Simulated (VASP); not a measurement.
## Al72AgO108 (a cell with a defect): single point with PBE

Al72AgO108 (a cell with a defect):

```xyz
181
Lattice="-7.2118 12.4912 0.0000 -14.4237 0.0000 0.0000 -4.8079 2.7758 8.7484" Properties=species:S:1:pos:R:3 pbc="T T T"
Al   -4.7885    2.8204    4.1168
Al   -2.3849    1.4093    2.4212
Al   -7.2127    4.1339    1.9702
Al   -4.8069    2.7837    0.2518
Al   -7.2072    4.1925    8.4983
Al   -4.7748    2.8109    6.8058
Al   -9.6013    5.5556    6.3275
Al   -7.2106    4.2021    4.6221
Al   -9.6135    2.7616    4.1514
Al   -7.1997    1.3892    2.4327
Al  -12.0739    4.1047    2.0171
Al   -9.6356    2.6642    0.2861
Al  -12.0178    4.1422    8.5078
Al   -9.6519    2.7891    6.8240
Al  -14.4349    5.5419    6.3498
Al  -12.0308    4.1579    4.6767
Al  -14.4315    2.7696    4.1418
Al  -12.0191    1.3626    2.4516
Al  -16.8284    4.1625    1.9477
Al  -14.4233    2.7668    0.2571
Al  -16.8478    4.1523    8.5191
Al  -14.4177    2.7646    6.8192
Al  -19.2392    5.5610    6.3233
Al  -16.8122    4.1754    4.6304
Al   -7.1973    6.9556    4.1368
Al   -4.7932    5.5481    2.4471
Al   -9.6203    8.3197    1.9316
Al   -7.1752    6.8341    0.3364
Al   -9.5997    8.3207    8.4998
Al   -7.2189    6.9419    6.8063
Al  -11.8001    9.8604    6.1047
Al   -9.5969    8.3308    4.6141
Al  -12.0345    6.9352    4.1563
Al   -9.6465    5.5259    2.6015
Al  -14.4414    8.3274    1.9117
Al  -12.1121    6.9111    0.3466
Al  -14.5733    8.0929    8.8339
Al  -11.9992    6.8917    6.8682
Al  -16.8733    9.7083    6.3828
Al  -14.4310    8.3083    4.5241
Al  -16.8393    6.9385    4.1468
Al  -14.4372    5.5406    2.4559
Al  -19.2402    8.3197    1.9371
Al  -16.8372    6.9402    0.2432
Al  -19.2971    8.2978    8.5075
Al  -16.8626    6.9348    6.8383
Al  -21.6326    9.7139    6.3115
Al  -19.2281    8.3262    4.6199
Al   -9.5829   11.1358    4.0826
Al   -7.2121    9.7062    2.4121
Al  -11.9967   12.5042    1.8883
Al   -9.6112   11.1278    0.2403
Al  -12.0025   12.5329    8.4774
Al   -9.5583   11.1525    6.8050
Al  -14.4286   14.0904    6.2840
Al  -11.9880   12.5869    4.5352
Al  -14.4026   11.1098    3.9804
Al  -12.0108    9.7159    2.4150
Al  -16.8313   12.4646    1.9479
Al  -14.4286   11.1015    0.2414
Al  -16.8494   12.4825    8.5025
Al  -14.3765   11.5557    6.6181
Al  -19.2330   13.8644    6.3228
Al  -16.8289   12.4913    4.6231
Al  -19.2286   11.0895    4.1295
Al  -16.8502    9.6983    2.4223
Al  -21.6363   12.4842    1.9349
Al  -19.2155   11.1007    0.2428
Al  -21.6291   12.4912    8.5019
Al  -19.2511   11.0987    6.8100
Al  -24.0250   13.8927    6.3061
Al  -21.6107   12.4996    4.6183
O    -3.8646    1.4025    1.0701
O    -3.1277    2.9023    3.2780
O    -6.4883    2.6656    1.0898
O    -4.0564    4.2745    1.0948
O    -5.5091    1.3251    3.2362
O    -5.7364    4.1770    3.2885
O    -6.2458    2.8653    5.4571
O    -5.5419    4.2846    7.6557
O    -8.8790    4.0612    5.4731
O    -6.4733    5.6877    5.4667
O    -7.9603    2.7185    7.6386
O    -8.1422    5.5608    7.6483
O    -8.6765    1.3435    1.1126
O    -7.9312    2.8716    3.3144
O   -11.3037    2.6296    1.1351
O    -8.9648    4.1539    1.2607
O   -10.3486    1.2621    3.2975
O   -10.5800    4.1443    3.3731
O   -11.0957    2.7701    5.5022
O   -10.3605    4.2850    7.6618
O   -13.6966    4.0493    5.4966
O   -11.2936    5.6793    5.5043
O   -12.7573    2.6468    7.6661
O   -12.9773    5.4996    7.6713
O   -13.4954    1.3707    1.0983
O   -12.7652    2.8634    3.3103
O   -16.0867    2.6653    1.1000
O   -13.7135    4.2572    1.1339
O   -15.1490    1.2721    3.2787
O   -15.3597    4.1648    3.3005
O   -15.8870    2.7802    5.4713
O   -15.1762    4.2395    7.6832
O   -18.4734    4.0767    5.4732
O   -16.0879    5.6772    5.4925
O   -17.5545    2.6613    7.6580
O   -17.7751    5.5405    7.6732
O    -6.2253    5.5248    1.1686
O    -5.5428    7.0570    3.2785
O    -8.8959    6.7806    1.1363
O    -6.4966    8.4122    1.0626
O    -7.9464    5.4386    3.3084
O    -8.1459    8.3271    3.2714
O    -8.6819    6.9467    5.4655
O    -7.9579    8.4464    7.6437
O   -11.2746    8.2308    5.4822
O    -8.8848    9.8422    5.4673
O   -10.3204    6.8190    7.6623
O   -10.5949    9.7323    7.6208
O   -11.1613    5.5092    1.2563
O   -10.3617    7.0577    3.3253
O   -13.7407    6.8076    1.1204
O   -11.2941    8.4364    1.1012
O   -12.7896    5.4267    3.3430
O   -12.9484    8.2850    3.2323
O   -13.4997    6.9787    5.5173
O   -12.6377    8.1194    8.0558
O   -16.0760    8.2417    5.4844
O   -13.4716    9.9141    5.1024
O   -15.2064    6.7585    7.7344
O   -15.6813    9.5406    7.8420
O   -15.9156    5.5481    1.0975
O   -15.1754    7.0483    3.2920
O   -18.5056    6.8309    1.0746
O   -16.1029    8.4317    1.0881
O   -17.5565    5.4451    3.2857
O   -17.7621    8.3195    3.2822
O   -18.2992    6.9355    5.4621
O   -17.7008    8.3743    7.6526
O   -20.8984    8.2235    5.4628
O   -18.4968    9.8291    5.4650
O   -20.0001    6.8074    7.6636
O   -20.1889    9.7135    7.6584
O    -8.6870    9.6995    1.0537
O    -7.9366   11.2090    3.2556
O   -11.2727   10.9912    1.0721
O    -8.8742   12.6120    1.0839
O   -10.3481    9.6086    3.2748
O   -10.5214   12.5220    3.2390
O   -10.9969   11.2238    5.3652
O   -10.3279   12.6205    7.6429
O   -13.6987   12.5840    5.3295
O   -11.2684   14.0306    5.4547
O   -12.7059   11.2127    7.4062
O   -12.9638   13.9372    7.6369
O   -13.4961    9.7141    1.0935
O   -12.7280   11.2749    3.2003
O   -16.0927   10.9749    1.0950
O   -13.6813   12.6066    1.0816
O   -15.1732    9.5917    3.2424
O   -15.3626   12.4843    3.2577
O   -15.8342   11.1129    5.4987
O   -15.1939   12.7046    7.6528
O   -18.4880   12.3727    5.4699
O   -16.0988   14.0115    5.4704
O   -17.6137   10.9990    7.6675
O   -17.7670   13.8756    7.6624
O   -18.3046    9.7058    1.0939
O   -17.5523   11.1998    3.2955
O   -20.8973   10.9783    1.0770
O   -18.4968   12.5844    1.1122
O   -19.9706    9.5955    3.2645
O   -20.1603   12.4744    3.2850
O   -20.7013   11.0981    5.4634
O   -19.9739   12.5973    7.6545
O   -23.2603   12.4006    5.4628
O   -20.8915   13.9918    5.4740
O   -22.3669   10.9946    7.6566
O   -22.5591   13.8759    7.6616
Ag   -9.1201    6.5152   -1.7572
```

```
Program                : VASP 6.6.1
Task                   : single point
Functional             : PBE
Potentials or basis    : VASP PAW PBE potentials, release 64 (Al, O, Ag)
Cutoff                 : 520 eV
k mesh                 : 1 × 1 × 1
Occupations            : fermi-dirac, width 0.01 eV
Spin                   : no spin polarisation
Dipole correction      : no
Charge                 : 1
Further INCAR settings : LREAL = Auto; ALGO = Normal; EDIFF = 1e-07; NBANDS = 534; NELECT = 874.0
```

- Largest force: 1.555 eV/Å

Levels at points of the mesh, in eV from the Fermi level:
```
           k point  band 433  band 434  band 435  band 436  band 437  band 438  band 439  band 440  band 441  band 442
(0.00, 0.00, 0.00)     -0.89     -0.74     -0.53     -0.39     -0.33      4.07      5.36      6.18      6.40      6.85
```

Wall time 5.1 min on 1 × NVIDIA H100 80GB with 1 thread of AMD EPYC 7R13 Processor (Zen 3), on a shared host, peak memory 2.2 GiB.

Caveat: the k points lie up to 0.72 Å⁻¹ apart; the cell carries a net charge on a neutralising background, which shifts energy and pressure; the cell is charged against a uniform background, so pressure and absolute levels hang on convention.
